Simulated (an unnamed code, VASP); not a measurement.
One calculation of In2Te2O, two programs

INCAR

```
SYSTEM = In2Te2O
  ALGO = Normal
  EDIFF = 1E-6
  EDIFFG = -0.01
  ENCUT = 600
  GGA = PE
  IBRION = 2
  ISIF = 3
  ISMEAR = 0
  LASPH = .TRUE.
  LCHARG = .FALSE.
  LREAL = .FALSE.
  LWAVE = .FALSE.
  NELM = 80
  NSW = 100
  PREC = Accurate
  SIGMA = 0.1
```

The input KPOINTS:

```
k-points
0
G
  12 12 6
  0 0 0
```

POSCAR

```
In2Te2O
1.0
    4.5033493233      0.0000000000      0.0000000000
   -2.2516746617      3.9000149161      0.0000000000
    0.0000000000      0.0000000000      7.2559944260
In Te O
2 2 1
Direct
    0.6666666667      0.3333333333      0.3538149886
    0.3333333333      0.6666666667      0.6461850114
    0.6666666667      0.3333333333      0.8182031678
    0.3333333333      0.6666666667      0.1817968322
    0.0000000000      0.0000000000      0.0000000000
```

Input for the unnamed code:

```yaml
crystal:
  lattice:
    - [4.5033493233, 0.0, 0.0]
    - [-2.2516746617, 3.9000149161, 0.0]
    - [0.0, 0.0, 7.255994426]
  atoms:
    - { symbol: In, position: [0.6666666667, 0.3333333333, 0.3538149886] }
    - { symbol: In, position: [0.3333333333, 0.6666666667, 0.6461850114] }
    - { symbol: Te, position: [0.6666666667, 0.3333333333, 0.8182031678] }
    - { symbol: Te, position: [0.3333333333, 0.6666666667, 0.1817968322] }
    - { symbol: O, position: [0.0, 0.0, 0.0] }
basis:
  ecutwfc: 420
kpoints:
  mp_grid: { grid: [12, 12, 6] }
hamiltonian:
  xc: pbe
scf:
  occupations: { method: gaussian, width: 0.1 }
output:
  forces: true
  stress: true
  eigenvalues: true
relax:
  adjacent_minimum: "off"
  f_tol: 0.01
  max_steps: 80
  cell: { stress_tol: 0.05 }
```

Change from the starting cell: species swapped into the YbMn2Sb2 type (P-3m1, No. 164).

Alike in both runs: task relaxation of cell and atoms; functional PBE; k mesh 12 × 12 × 6; occupations gaussian, width 0.1 eV; no spin polarisation.

|  | VASP | unnamed code |
| --- | --- | --- |
| version | VASP 6.6.1 | unnamed code |
| potentials or method | VASP PAW PBE potentials, release 64 (In_d, Te, O) | scalar-relativistic, plane waves, PAW |
| plane-wave cutoff (eV) | 600 | 420 |
| valence electrons in the cell | 44 | 64 |

|  | VASP | unnamed code | unnamed code less VASP |
| --- | --- | --- | --- |
| gap on the k mesh at the Fermi level, each at its own relaxed structure (eV) | none | none | - |
| relaxed volume (Å³/atom) | 25.41 | 25.43 | +0.023 |
| relaxed length of the cell vector where the two differ most in proportion (Å) | 7.277 | 7.299 | +0.0214 |

A gap of «none» marks a metal or a gap that the smearing closes. VASP's potentials hold 44 valence electrons a cell and the unnamed code's 64, so a difference there can come from the potentials and not from the codes.

Neither program's run includes spin-orbit coupling.

How long it took:

- unnamed code: 226 s of wall time on 1 thread of an AMD EPYC (Zen 3), started by `dft run input.yaml --threads 1 --pin off --max-ram 2560MiB --backend cpu --events-out ev --progress --plain --runs-dir out`.

Each run was timed once on a host shared with other jobs, which can slow it. The unnamed code's time covers its whole relaxation, of 4 steps. The unnamed code was a development build.
